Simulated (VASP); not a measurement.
# Si3Ge13 (Cm) in VASP: single point with PBEsol

Aim: the single point of Si3Ge13 with PBEsol.

Everything below comes from runs of VASP 6.6.1. Logs are shortened: lines on timing, memory, paths and dates and some standing lists are left out, and cuts for length are marked.

## Step 1: The cell of the first run

The structure is monoclinic, space group Cm (No. 8). The conventional cell has a = 13.771 Å, b = 7.953 Å, c = 7.951 Å, α = 90.00°, β = 125.25°, γ = 90.00°. Within 3.2 Å of Si (site symmetry m) lie 4 Ge at 2.40 to 2.41 Å. Si (site symmetry m) has 1 Si at 2.38 Å and 3 Ge at 2.41 to 2.42 Å within 3.1 Å. Si (site symmetry m) has 1 Si at 2.38 Å and 3 Ge at 2.41 to 2.42 Å within 3.1 Å. Within 3.2 Å of Ge (site symmetry 1) lie 1 Si at 2.41 Å and 3 Ge at 2.44 to 2.46 Å. Ge (site symmetry 1) has 4 Ge at 2.43 to 2.45 Å within 3.2 Å. Ge (site symmetry m) has 4 Ge at 2.44 to 2.45 Å within 3.2 Å. Within 3.2 Å of Ge (site symmetry m) lie 1 Si at 2.42 Å and 3 Ge at 2.45 to 2.46 Å. Ge (site symmetry 1) has 2 Si at 2.41 to 2.42 Å and 2 Ge at 2.45 to 2.46 Å within 3.2 Å.

## Step 2: Single point, PBEsol

Contents of INCAR:

```
SYSTEM = Si3Ge13
PREC = Accurate ; ENCUT = 520
EDIFF = 1E-7 ; ISMEAR = 0
SIGMA = 0.01 ; LREAL = Auto
LASPH = .TRUE. ; NELM = 60
ALGO = Normal ; ISIF = 2
LWAVE = .FALSE. ; LCHARG = .FALSE.
GGA = PS ; NBANDS = 111
```

Contents of KPOINTS:

```
Automatic mesh
0
G
  3 3 3
  0 0 0
```

Contents of POSCAR:

```
Si3Ge13
1.0
    0.0010817937      5.6223443528     -5.6224345120
    5.6234261464      5.6234261464      0.0000000000
    5.6233582562      0.0000678902     -5.6234484154
Si Ge
3 13
Direct
    0.5000014571      0.0000952164      0.4998081101
    0.5042366240      0.4985894496      0.4985844768
    0.8707128913      0.3763504306      0.3765862475
   -0.0014525411      0.0044829428      0.4984300410
   -0.0014525411      0.4985395573      0.4984300410
    0.4999055985      0.0000646623      0.0001421244
    0.4999055985      0.4998876147      0.0001421244
   -0.0000995970      0.0000064218      0.0000867535
   -0.0014948686      0.4984808730      0.0045331225
    0.3780204787      0.3719617869      0.3780311549
    0.3780204787      0.8719865795      0.3780311549
    0.8704521834      0.8764288827      0.3766900513
    0.3766141464      0.3764684767      0.8704489001
    0.3766827298      0.8764704512      0.8703763678
    0.8749736806      0.3751555738      0.8748396649
    0.8749736806      0.8750310807      0.8748396649
```

Potentials or basis: VASP PAW PBE potentials, release 64 (Si, Ge_d).

The run is started by

```
cat potpaw_PBE.64/Si/POTCAR potpaw_PBE.64/Ge_d/POTCAR > POTCAR
mpirun -np 1 vasp_std > vasp.out
```

OUTCAR:

```text
SYSTEM = Si3Ge13
   PREC = Accurate
   ENCUT = 520
   EDIFF = 1E-7
   ISMEAR = 0
   LREAL = Auto
   LASPH = .TRUE.
   NELM = 60
   ISIF = 2
   GGA = PS

 ion  position               nearest neighbor table
   1  0.500  0.000  0.500-  12 2.40  14 2.41  10 2.41  11 2.41
   2  0.504  0.499  0.499-   3 2.38  13 2.41  11 2.42  10 2.42
   3  0.871  0.376  0.377-   2 2.38   4 2.41   5 2.41   9 2.42
   4  0.999  0.004  0.498-   3 2.41  16 2.44  12 2.45  11 2.46
   5  0.999  0.499  0.498-   3 2.41  15 2.44  12 2.45  10 2.46
   6  0.500  0.000  0.000-  16 2.43  13 2.44  14 2.45  11 2.45
[... 8 lines left out ...]
  15  0.875  0.375  0.875-   7 2.43   8 2.44   5 2.44   9 2.45
  16  0.875  0.875  0.875-   6 2.43   8 2.44   4 2.44   9 2.45

  LATTYP: Found a base centered monoclinic cell.
 ALAT       =    13.7711388376
 B/A-ratio  =     0.5774922188
 C/A-ratio  =     0.5773741579
 COS(beta)  =    -0.5771659019

  Lattice vectors:

 A1 = (  -0.0010817937,  -5.6223443528,   5.6224345120)
 A2 = (   5.6223443527,   0.0010817936,   5.6224345120)
 A3 = (  -5.6222764625,   5.6222764626,   0.0010139034)

Analysis of symmetry for initial positions (statically):
=====================================================================
 Subroutine PRICEL returns:
 Original cell was already a primitive cell.

 Routine SETGRP: Setting up the symmetry group for a
 base centered monoclinic supercell.

 Subroutine GETGRP returns: Found  2 space group operations
 (whereof  2 operations were pure point group operations)
 out of a pool of  4 trial point group operations.

The static configuration has the point symmetry C_1h.

Analysis of symmetry for dynamics (positions and initial velocities):
=====================================================================
 Subroutine PRICEL returns:
 Original cell was already a primitive cell.

 Routine SETGRP: Setting up the symmetry group for a
 base centered monoclinic supercell.

 Subroutine GETGRP returns: Found  2 space group operations
 (whereof  2 operations were pure point group operations)
 out of a pool of  4 trial point group operations.

The dynamic configuration has the point symmetry C_1h.

 Subroutine INISYM returns: Found  2 space group operations
 (whereof  2 operations are pure point group operations),
 and found     1 'primitive' translations

----------------------------------------------------------------------------------------

                                     Primitive cell

  volume of cell :     355.5550

  direct lattice vectors                    reciprocal lattice vectors
     0.001081794  5.622344353 -5.622434512    -0.088939968  0.088939968 -0.088937468
     5.623426146  5.623426146  0.000000000     0.088921785  0.088905749  0.088921432
     5.623358256  0.000067890 -5.623448415     0.088923932 -0.088923932 -0.088905396

  length of vectors
     7.951259462  7.952725523  7.952693265     0.154047100  0.154007588  0.154010067

  position of ions in fractional coordinates (direct lattice)
     0.500001457  0.000095216  0.499808110
     0.504236624  0.498589450  0.498584477
     0.870712891  0.376350431  0.376586248
     0.998547459  0.004482943  0.498430041
     0.998547459  0.498539557  0.498430041
     0.499905598  0.000064662  0.000142124
[... 8 lines left out ...]
     0.874973681  0.375155574  0.874839665
     0.874973681  0.875031081  0.874839665

  ion indices of the primitive-cell ions
   primitive index   ion index
                 1           1
                 2           2
                 3           3
                 4           4
                 5           5
                 6           6
[... 8 lines left out ...]
                15          15
                16          16

----------------------------------------------------------------------------------------

 KPOINTS: Automatic mesh

Automatic generation of k-mesh.
 Grid dimensions read from file:
 generate k-points for:    3    3    3

 Generating k-lattice:

  Cartesian coordinates                     Fractional coordinates (reciprocal lattice)
    -0.029646656  0.029646656 -0.029645823     0.333333333  0.000000000  0.000000000
     0.029640595  0.029635250  0.029640477     0.000000000  0.333333333  0.000000000
     0.029641311 -0.029641311 -0.029635132     0.000000000  0.000000000  0.333333333

  Length of vectors
     0.051349033  0.051335863  0.051336689

  Shift w.r.t. Gamma in fractional coordinates (k-lattice)
     0.000000000  0.000000000  0.000000000

 Subroutine IBZKPT returns following result:
 ===========================================

 Found     10 irreducible k-points:

 Following reciprocal coordinates:
            Coordinates               Weight
  0.000000  0.000000  0.000000      1.000000
  0.333333  0.000000  0.000000      2.000000
  0.000000  0.333333  0.000000      4.000000
  0.333333  0.333333 -0.000000      4.000000
 -0.333333  0.333333 -0.000000      4.000000
  0.000000  0.000000  0.333333      2.000000
  0.333333  0.000000  0.333333      2.000000
 -0.333333  0.000000  0.333333      2.000000
  0.000000 -0.333333  0.333333      4.000000
  0.333333 -0.333333  0.333333      2.000000
   k-points           NKPTS =     10   k-points in BZ     NKDIM =     10   number of bands    NBANDS=    111
   number of dos      NEDOS =    301   number of ions     NIONS =     16
   total plane-waves  NPLWV = 216000
   dimension x,y,z NGX =    60 NGY =   60 NGZ =   60
   dimension x,y,z NGXF=   120 NGYF=  120 NGZF=  120
   ions per type =               3  13
   NGX,Y,Z   is equivalent  to a cutoff of  12.54, 12.54, 12.54 a.u.
   NGXF,Y,Z  is equivalent  to a cutoff of  25.09, 25.09, 25.09 a.u.
 SYSTEM =  Si3Ge13
   PREC   = accura    normal or accurate (medium, high low for compatibility)
   ISTART =      0    job   : 0-new  1-cont  2-samecut
   ICHARG =      2    charge: 1-file 2-atom 10-const
   ISPIN  =      1    spin polarized calculation?
   LNONCOLLINEAR =      F non collinear calculations
   LSORBIT =      F    spin-orbit coupling
   LASPH  =      T    aspherical Exc in radial PAW
   ENCUT  =  520.0 eV  38.22 Ry    6.18 a.u.  14.78 14.79 14.79*2*pi/ulx,y,z
   NELM   =     60;   NELMIN=  2; NELMDL= -5     # of ELM steps
   EDIFF  = 0.1E-06   stopping-criterion for ELM
   LREAL  =      T    real-space projection
   EDIFFG = 0.1E-05   stopping-criterion for IOM
   NSW    =      0    number of steps for IOM
   IBRION =     -1    ionic relax: 0-MD 1-quasi-New 2-CG
   NFREE  =      0    steps in history (QN), initial steepest desc. (CG)
   ISIF   =      2    stress and relaxation
   ISYM   =      2    0-nonsym 1-usesym 2-fastsym
   POTIM  = 0.5000    time-step for ionic-motion
   TEBEG  =    0.0;   TEEND  =   0.0 temperature during run
   PSTRESS=    0.0 pullay stress
   NELECT =     194.0000    total number of electrons
   NUPDOWN=      -1.0000    fix difference up-down
   EMIN   =  10.00;   EMAX   =-10.00  energy-range for DOS
   EFERMI =   0.00;   METHOD = LEGACY
   ISMEAR =     0;   SIGMA  =   0.01  broadening in eV -4-tet -1-fermi 0-gaus
   EFERMI_NEDOS =   21; number of points for ismear=-14 and -15
   IALGO  =     38    algorithm
   IMIX   =      4    mixing-type and parameters
     AMIX     =   0.40;   BMIX     =  1.00
     AMIX_MAG =   1.60;   BMIX_MAG =  1.00
  volume/ion in A,a.u.               =      22.22       149.96
  Fermi-wavevector in a.u.,A,eV,Ry     =   1.337744  2.527970 24.348445  1.789560
  Thomas-Fermi vector in A             =   2.466269
   LORBIT       =      0    0 simple, 1 ext, 2 COOP (PROOUT), +10 PAW based schemes
   GGA     = PS    functional components
   LHFCALC =     F    Hartree Fock is set to
   AEXX    =    0.0000 exact exchange contribution
   IVDW    =     0    specifies the selected vdW correction
   LEPSILON=     F    determine dielectric tensor
   LRPA    =     F    only Hartree local field effects (RPA)
 non-spin polarized calculation
 Gauss-broadening in eV      SIGMA  =   0.01
  energy-cutoff  :      520.00
  volume of cell :      355.55
 maximum number of plane-waves:      9577
   NGX = 29   NGY = 29   NGZ = 29

 number of electron     194.0000061 magnetization

 Free energy of the ion-electron system (eV)
  ---------------------------------------------------
  ext. energy  EPLUGINS =         0.00000000
  ---------------------------------------------------
  free energy    TOTEN  =       -80.97828383 eV

  energy without entropy =      -80.97828383  energy(sigma->0) =      -80.97828383

 E-fermi :   5.0584     XC(G=0): -10.0137

 val. band max:        4.9938111144   @ k =   0.0000   0.0000   0.0000
 cond. band min:       5.1362285856   @ k =   0.0000   0.0000   0.0000
 fundamental gap:      0.1424174712
 Fermi energy:         5.0583955680

 k-point     1 :       0.0000    0.0000    0.0000
  band No.  band energies     occupation
      1     -19.6938      2.00000
      2     -19.6897      2.00000
      3     -19.6866      2.00000
      4     -19.6833      2.00000
      5     -19.6820      2.00000
      6     -19.6816      2.00000
[... 101 lines left out ...]
    108       5.9580      0.00000
    109       7.4876      0.00000

 k-point     2 :       0.3333    0.0000    0.0000
  band No.  band energies     occupation
      1     -19.6985      2.00000
      2     -19.6978      2.00000
      3     -19.6972      2.00000
      4     -19.6914      2.00000
      5     -19.6875      2.00000
      6     -19.6827      2.00000
[... 888 lines left out ...]
 k-point    10 :       0.3333   -0.3333    0.3333
  band No.  band energies     occupation
      1     -19.7024      2.00000
      2     -19.6974      2.00000
      3     -19.6922      2.00000
      4     -19.6896      2.00000
      5     -19.6880      2.00000
      6     -19.6858      2.00000
[... 101 lines left out ...]
    108       8.3187      0.00000
    109       8.3805      0.00000
 [bands above 109 left out]

------------------------ aborting loop because EDIFF is reached ----------------------------------------

  FORCE on cell =-STRESS in cart. coord.  units (eV):
  Direction    XX          YY          ZZ          XY          YZ          ZX
  --------------------------------------------------------------------------------------
  -------------------------------------------------------------------------------------
  Total       -0.3798416     -0.3798416     -0.3835431      0.0005960      0.0052994     -0.0052994
  in kB       -1.7116162     -1.7116162     -1.7282955      0.0026855      0.0238799     -0.0238797
  external PRESSURE =      -1.7171759 kB  Pullay stress =       0.0000000 kB

 VOLUME and BASIS-vectors are now :
 -----------------------------------------------------------------------------
  energy-cutoff  :      520.00
  volume of cell :      355.55
      direct lattice vectors                 reciprocal lattice vectors
     0.001081794  5.622344353 -5.622434512    -0.088939968  0.088939968 -0.088937468
     5.623426146  5.623426146  0.000000000     0.088921785  0.088905749  0.088921432
     5.623358256  0.000067890 -5.623448415     0.088923932 -0.088923932 -0.088905396

 POSITION                                       TOTAL-FORCE (eV/Angst)
 -----------------------------------------------------------------------------------
      2.81168      2.81175     -5.62187         0.003303     -0.003303     -0.002619
      5.60805      5.63881     -5.63880         0.003561     -0.003561     -0.004951
      4.23500      7.01185     -7.01324        -0.011430      0.011430     -0.009819
      2.82914      5.63942     -8.41716         0.013572     -0.003302      0.001056
      5.60743      8.41771     -8.41716         0.003302     -0.013572      0.001056
      0.00170      2.81101     -2.81149        -0.002237      0.006876     -0.001045
[... 8 lines left out ...]
      7.03014      7.02912     -9.83910        -0.003641     -0.005245      0.000461
      9.84116      9.84014     -9.83910         0.005245      0.003641      0.000461
 -----------------------------------------------------------------------------------
    total drift:                               -0.003529      0.003528     -0.004189

  FREE ENERGIE OF THE ION-ELECTRON SYSTEM (eV)
  ---------------------------------------------------
  free  energy   TOTEN  =       -80.9782838271 eV

  energy  without entropy=      -80.9782838271  energy(sigma->0) =      -80.97828383
```

Wall time 11 min (1 thread of Intel Xeon 6975P-C (Granite Rapids), shared host); peak memory 0.6 GiB.

What came out:

* Free energy: -80.9783 eV
* Pressure: -0.2 GPa
* Largest force: 0.019 eV/Å
* Band gap on the k mesh: 0.14 eV, direct

Forces on the atoms (eV/Å):
```
Si   0.003 -0.003 -0.003
Si   0.004 -0.004 -0.005
Si  -0.011  0.011 -0.010
Ge   0.014 -0.003  0.001
Ge   0.003 -0.014  0.001
Ge  -0.002  0.007 -0.001
Ge  -0.007  0.002 -0.001
Ge   0.001 -0.001  0.009
Ge   0.007 -0.007  0.002
Ge  -0.011 -0.002 -0.005
Ge   0.002  0.011 -0.005
Ge   0.003 -0.003  0.014
Ge  -0.001  0.001 -0.007
Ge  -0.006  0.006  0.008
Ge  -0.004 -0.005  0.000
Ge   0.005  0.004  0.000
```

Levels at points of the mesh, in eV from the valence-band top:
```tsv
k point	band 93	band 94	band 95	band 96	band 97	band 98	band 99	band 100	band 101	band 102
(0.00, 0.00, 0.00)	-1.30	-1.24	-0.02	-0.01	0.00	0.14	0.21	0.32	0.43	0.52
```

Caveat: the PAW data sets were made with another functional, which shifts forces and pressure a little.
